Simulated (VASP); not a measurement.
CaGa2:

```
Ca Ga
1.0
     4.44326    0.00000    0.00000
    -2.22163    3.84798    0.00000
     0.00000    0.00000    7.38766
Ca Ga
2 4
Cartesian
  0.0000 0.0000 1.8469
  0.0000 0.0000 5.5407
  0.0000 2.5653 0.3142
  2.2216 1.2827 4.0080
  2.2216 1.2827 7.0735
  0.0000 2.5653 3.3797
```

| Property | Result |
| --- | --- |
| Program | VASP 6.6.1 |
| Task | relaxation of volume and atoms at fixed shape |
| Functional | LDA |
| Potentials or basis | VASP PAW LDA potentials, release 64 (Ca_sv, Ga_d) |
| Cutoff | 500 eV |
| k mesh | 5 × 5 × 3 |
| Occupations | fermi-dirac, width 0.1 eV |
| Spin | no spin polarisation |

At the start: pressure -3.7 GPa; volume 21.05 Å³/atom.

Q: How do energy, volume and symmetry change on relaxing?

A: Over 3 steps the energy falls by 16.9 meV/atom and the volume is 19.67 Å³/atom (-6.6 %); space group P6_3/mmc (No. 194, to 0.1 Å) before and after.

Step by step:
| step | energy change (eV) | largest force (eV/Å) | pressure (GPa) | volume (Å³) |
| --- | --- | --- | --- | --- |
| 1 | 0.0000 | 0.0199 | -3.67 | 126.31 |
| 2 | -0.1011 | 0.0072 | 0.19 | 117.70 |
| 3 | -0.1013 | 0.0080 | 0.00 | 118.03 |

Final structure:
```cif
data_structure
_symmetry_space_group_name_H-M 'P 1'
_symmetry_Int_Tables_number 1
_cell_length_a 4.3440
_cell_length_b 4.3440
_cell_length_c 7.2226
_cell_angle_alpha 90.000
_cell_angle_beta 90.000
_cell_angle_gamma 120.000
_cell_volume 118.03
loop_
_atom_site_label
_atom_site_type_symbol
_atom_site_fract_x
_atom_site_fract_y
_atom_site_fract_z
_atom_site_occupancy
Ca1 Ca 0.00000 0.00000 0.25000 1
Ca2 Ca 0.00000 0.00000 0.75000 1
Ga1 Ga 0.33333 0.66667 0.04265 1
Ga2 Ga 0.66667 0.33333 0.54265 1
Ga3 Ga 0.66667 0.33333 0.95735 1
Ga4 Ga 0.33333 0.66667 0.45735 1
```

The LDA cell relaxation behind this (6 atoms in its input) took 78 s on one MPI rank of Intel Xeon 8481C. Launch command: `mpirun -np 1 vasp_std > vasp.out`. The host was shared with other jobs.
